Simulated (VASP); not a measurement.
# Mg (P6_3/mmc) in VASP: single point with PBE+D3(BJ)

Aim: the single point of Mg with PBE+D3(BJ).

Everything below comes from runs of VASP 6.6.1. Logs are shortened: lines on timing, memory, paths and dates and some standing lists are left out, and cuts for length are marked.

## Step 1: The cell of the first run

The structure is hexagonal, space group P6_3/mmc (No. 194). The conventional cell has a = 3.150 Å, b = 3.150 Å, c = 5.048 Å, α = 90.00°, β = 90.00°, γ = 120.00°. Within 4.1 Å of Mg (site symmetry -6m2) lie 12 Mg at 3.11 to 3.15 Å.

## Step 2: Single point, PBE+D3(BJ)

Contents of INCAR:

```
PREC = Accurate
ENCUT = 600
EDIFF = 1E-6
ISMEAR = 0
SIGMA = 0.1
LREAL = False
LASPH = True
NELM = 120
ALGO = Normal
ISIF = 2
LWAVE = False
LCHARG = False
GGA = PE
IVDW = 12
NBANDS = 9
GGA_COMPAT = False
```

Contents of KPOINTS:

```
regular mesh
0
Gamma
  15 15 8
```

Contents of POSCAR:

```
Mg
1.0
    3.1504583500      0.0000000000      0.0000000000
   -1.5752291750      2.7283769647      0.0000000000
    0.0000000000      0.0000000000      5.0481472249
Mg
2
Direct
    0.3333333333      0.6666666667      0.2500000000
    0.6666666667      0.3333333333      0.7500000000
```

Potentials or basis: VASP PAW PBE potentials, release 64 (Mg).

Launch:

```
$ cat potpaw_PBE.64/Mg/POTCAR > POTCAR
$ mpirun -np 1 vasp_std > vasp.out
```

OUTCAR:

```text
PREC = Accurate
   ENCUT = 600
   EDIFF = 1E-6
   ISMEAR = 0
   LREAL = False
   LASPH = True
   NELM = 120
   ISIF = 2
   GGA = PE
   IVDW = 12
 IVDW          = 12

 ion  position               nearest neighbor table
   1  0.333  0.667  0.250-   2 3.11   2 3.11   2 3.11   2 3.11   2 3.11   2 3.11
   2  0.667  0.333  0.750-   1 3.11   1 3.11   1 3.11   1 3.11   1 3.11   1 3.11

  LATTYP: Found a hexagonal cell.
 ALAT       =     3.1504583500
 C/A-ratio  =     1.6023532655

  Lattice vectors:

 A1 = (   3.1504583500,   0.0000000000,   0.0000000000)
 A2 = (  -1.5752291750,   2.7283769647,   0.0000000000)
 A3 = (   0.0000000000,   0.0000000000,   5.0481472249)

Analysis of symmetry for initial positions (statically):
=====================================================================
 Subroutine PRICEL returns:
 Original cell was already a primitive cell.

 Routine SETGRP: Setting up the symmetry group for a
 hexagonal supercell.

 Subroutine GETGRP returns: Found 24 space group operations
 (whereof 12 operations were pure point group operations)
 out of a pool of 24 trial point group operations.

The static configuration has the point symmetry D_3d.
 The point group associated with its full space group is D_6h.

Analysis of symmetry for dynamics (positions and initial velocities):
=====================================================================
 Subroutine PRICEL returns:
 Original cell was already a primitive cell.

 Routine SETGRP: Setting up the symmetry group for a
 hexagonal supercell.

 Subroutine GETGRP returns: Found 24 space group operations
 (whereof 12 operations were pure point group operations)
 out of a pool of 24 trial point group operations.

The dynamic configuration has the point symmetry D_3d.
 The point group associated with its full space group is D_6h.

 Subroutine INISYM returns: Found 24 space group operations
 (whereof 12 operations are pure point group operations),
 and found     1 'primitive' translations

----------------------------------------------------------------------------------------

                                     Primitive cell

  volume of cell :      43.3920

  direct lattice vectors                    reciprocal lattice vectors
     3.150458350  0.000000000  0.000000000     0.317414131  0.183259134  0.000000000
    -1.575229175  2.728376965  0.000000000     0.000000000  0.366518268  0.000000000
     0.000000000  0.000000000  5.048147225     0.000000000  0.000000000  0.198092479

  length of vectors
     3.150458350  3.150458350  5.048147225     0.366518268  0.366518268  0.198092479

[... 87 lines left out ...]
   ISYM   =      2    0-nonsym 1-usesym 2-fastsym
   POTIM  = 0.5000    time-step for ionic-motion
   TEBEG  =    0.0;   TEEND  =   0.0 temperature during run
   PSTRESS=    0.0 pullay stress
   NELECT =       4.0000    total number of electrons
   NUPDOWN=      -1.0000    fix difference up-down
   EMIN   =  10.00;   EMAX   =-10.00  energy-range for DOS
   EFERMI =   0.00;   METHOD = LEGACY
   ISMEAR =     0;   SIGMA  =   0.10  broadening in eV -4-tet -1-fermi 0-gaus
   EFERMI_NEDOS =   21; number of points for ismear=-14 and -15
   IALGO  =     38    algorithm
   IMIX   =      4    mixing-type and parameters
     AMIX     =   0.40;   BMIX     =  1.00
     AMIX_MAG =   1.60;   BMIX_MAG =  1.00
  volume/ion in A,a.u.               =      21.70       146.41
  Fermi-wavevector in a.u.,A,eV,Ry     =   0.739534  1.397517  7.441169  0.546910
  Thomas-Fermi vector in A             =   1.833720
   LORBIT       =      0    0 simple, 1 ext, 2 COOP (PROOUT), +10 PAW based schemes
   GGA     = PE    functional components
   LHFCALC =     F    Hartree Fock is set to
   AEXX    =    0.0000 exact exchange contribution
   IVDW    =    12    specifies the selected vdW correction
   LEPSILON=     F    determine dielectric tensor
   LRPA    =     F    only Hartree local field effects (RPA)
 non-spin polarized calculation
 Gauss-broadening in eV      SIGMA  =   0.10
  energy-cutoff  :      600.00
  volume of cell :       43.39
 maximum number of plane-waves:      1466
 NGX is ok and might be reduce to    28

 number of electron       4.0000000 magnetization

 Free energy of the ion-electron system (eV)
  ---------------------------------------------------
  ext. energy  EPLUGINS =         0.00000000
  ---------------------------------------------------
  free energy    TOTEN  =        -3.00047289 eV

  energy without entropy =       -2.99591056  energy(sigma->0) =       -2.99819172

 E-fermi :   2.9319     XC(G=0):  -8.6674

 val. band max:        2.9303509601   @ k =   0.2667   0.2667   0.2500
 cond. band min:       2.9391021819   @ k =   0.3333   0.1333   0.0000
 fundamental gap:      0.0087512218
 Fermi energy:         2.9319354617

 k-point     1 :       0.0000    0.0000    0.0000
  band No.  band energies     occupation
      1      -4.2435      2.00000
      2       1.2299      2.00000
      3       1.8215      2.00000
      4      14.0622      0.00000
      5      14.0622      0.00000
      6      14.2620      0.00000
      7      14.2620      0.00000
      8      15.1550      0.00000
      9      16.7462      0.00000
[... 265 lines left out ...]
 k-point    24 :       0.4000    0.2000    0.0000
  band No.  band energies     occupation
      1       1.2252      2.00000
      2       1.2823      2.00000
      3       4.8367      0.00000
      4       6.2417      0.00000
      5       6.5741      0.00000
      6       6.9649      0.00000
      7       8.4843      0.00000
      8      10.1836      0.00000
      9      11.5455      0.00000

 [... further k-points ...]

------------------------ aborting loop because EDIFF is reached ----------------------------------------

 Edisp (eV)   -0.59990

 E8    (eV) :    -0.2628

  FORCE on cell =-STRESS in cart. coord.  units (eV):
  Direction    XX          YY          ZZ          XY          YZ          ZX
  --------------------------------------------------------------------------------------
  -------------------------------------------------------------------------------------
  Total      -0.02844    -0.02844    -0.03263    -0.00000     0.00000     0.00000
  in kB      -1.04999    -1.04999    -1.20473    -0.00000     0.00000     0.00000
  external pressure =       -1.10 kB  Pullay stress =        0.00 kB

 VOLUME and BASIS-vectors are now :
 -----------------------------------------------------------------------------
  energy-cutoff  :      600.00
  volume of cell :       43.39
      direct lattice vectors                 reciprocal lattice vectors
     3.150458350  0.000000000  0.000000000     0.317414131  0.183259134  0.000000000
    -1.575229175  2.728376965  0.000000000     0.000000000  0.366518268  0.000000000
     0.000000000  0.000000000  5.048147225     0.000000000  0.000000000  0.198092479

 POSITION                                       TOTAL-FORCE (eV/Angst)
 -----------------------------------------------------------------------------------
     -0.00000      1.81892      1.26204        -0.000000     -0.000000      0.000000
      1.57523      0.90946      3.78611         0.000000      0.000000      0.000000
 -----------------------------------------------------------------------------------
    total drift:                                0.000000     -0.000000      0.000000

  FREE ENERGIE OF THE ION-ELECTRON SYSTEM (eV)
  ---------------------------------------------------
  free  energy   TOTEN  =        -3.6003700038 eV

  energy  without entropy=       -3.5958076721  energy(sigma->0) =       -3.59808884
```

OSZICAR:

```text
N       E                     dE             d eps       ncg     rms          rms(c)
DAV:   1     0.146234683352E+00    0.14623E+00   -0.14696E+03  2430   0.363E+02
DAV:   2    -0.295880466970E+01   -0.31050E+01   -0.30190E+01  3283   0.304E+01
DAV:   3    -0.301438762270E+01   -0.55583E-01   -0.53853E-01  3211   0.313E+00
DAV:   4    -0.301460205592E+01   -0.21443E-03   -0.21435E-03  3086   0.176E-01
DAV:   5    -0.301460287896E+01   -0.82303E-06   -0.82288E-06  3122   0.118E-02    0.958E-01
DAV:   6    -0.300799044228E+01    0.66124E-02   -0.46907E-04  2816   0.179E-01    0.613E-01
DAV:   7    -0.300046523363E+01    0.75252E-02   -0.17871E-03  2551   0.307E-01    0.329E-02
DAV:   8    -0.300047385468E+01   -0.86211E-05   -0.14105E-05  3454   0.230E-02    0.735E-03
DAV:   9    -0.300047288905E+01    0.96563E-06   -0.11696E-06  2674   0.526E-03
   1 F= -.36003700E+01 E0= -.35980888E+01  d E =-.456233E-02
```

Run time: 33 s. Hardware: 1 thread of Intel Xeon 8481C, shared host; peak memory 0.23 GiB.

What came out:

```
Free energy                : -3.6004 eV
Pressure                   : -0.1 GPa
Band gap on the k mesh     : zero (bands 2 and 3 overlap by 2.02 eV)
Dispersion energy per atom : -0.300 eV
```
